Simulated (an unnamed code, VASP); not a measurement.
**KI in VASP and in the unnamed code**

The input INCAR:

```
SYSTEM = KI
  ALGO = Normal
  EDIFF = 1E-7
  ENCUT = 520
  ISIF = 2
  ISMEAR = 0
  LASPH = .TRUE.
  LCHARG = .FALSE.
  LREAL = .FALSE.
  LWAVE = .FALSE.
  NBANDS = 24
  NELM = 100
  PREC = Accurate
  SIGMA = 0.05
```

The input KPOINTS:

```
k-points
0
G
  6 6 4
  0 0 0
```

File POSCAR:

```
KI
1.0
    2.4340873784     -4.1221630992      0.0000000000
    2.4340873784      4.1221630992      0.0000000000
    0.0000000000      0.0000000000      9.2457926459
K I
2 2
Direct
    0.5000000000      0.5000000000      0.5000000000
    0.5000000000      0.5000000000      0.0000000000
    0.8402300000      0.1597700000      0.2500000000
    0.1597700000      0.8402300000      0.7500000000
```

Input for the unnamed code:

```yaml
crystal:
  lattice:
    - [2.4340873784, -4.1221630992, 0.0]
    - [2.4340873784, 4.1221630992, 0.0]
    - [0.0, 0.0, 9.2457926459]
  atoms:
    - { symbol: K, position: [0.5, 0.5, 0.5] }
    - { symbol: K, position: [0.5, 0.5, 0.0] }
    - { symbol: I, position: [0.84023, 0.15977, 0.25] }
    - { symbol: I, position: [0.15977, 0.84023, 0.75] }
basis:
  ecutwfc: 420
kpoints:
  mp_grid: { grid: [6, 6, 4] }
hamiltonian:
  xc: lda
scf:
  occupations: { method: gaussian, width: 0.05 }
output:
  forces: true
  stress: true
  eigenvalues: true
```

Alike in both runs: task single point; functional LDA; k mesh 6 × 6 × 4; occupations gaussian, width 0.05 eV; no spin polarisation.

|  | VASP | unnamed code |
| --- | --- | --- |
| version | VASP 6.6.1 | unnamed code |
| potentials or method | VASP PAW LDA potentials, release 64 (K_sv, I) | scalar-relativistic, plane waves, PAW |
| plane-wave cutoff (eV) | 520 | 420 |
| valence electrons in the cell | 32 | 52 |

|  | VASP | unnamed code | unnamed code less VASP |
| --- | --- | --- | --- |
| gap on the k mesh at the Fermi level (eV) | 3.16 | 3.15 | -0.008 |
| least direct gap on the mesh (eV) | 3.16 | 3.15 | -0.008 |
| pressure (GPa) | -1.7 | -1.8 | -0.02 |
| traceless stress, the component that is largest in VASP (GPa) | -0.96 | -0.97 | -0.009 |
| rms of the force components (eV/Å) | 0.009 | 0.010 | +0.0002 |

LDA's correlation is that of Perdew and Zunger in VASP and of Perdew and Wang (1992) in the unnamed code. Atom by atom the forces differ by 0.000 eV/Å (rms over components). VASP's potentials hold 32 valence electrons a cell and the unnamed code's 52, so a difference there can come from the potentials and not from the codes.

Neither program's run includes spin-orbit coupling.
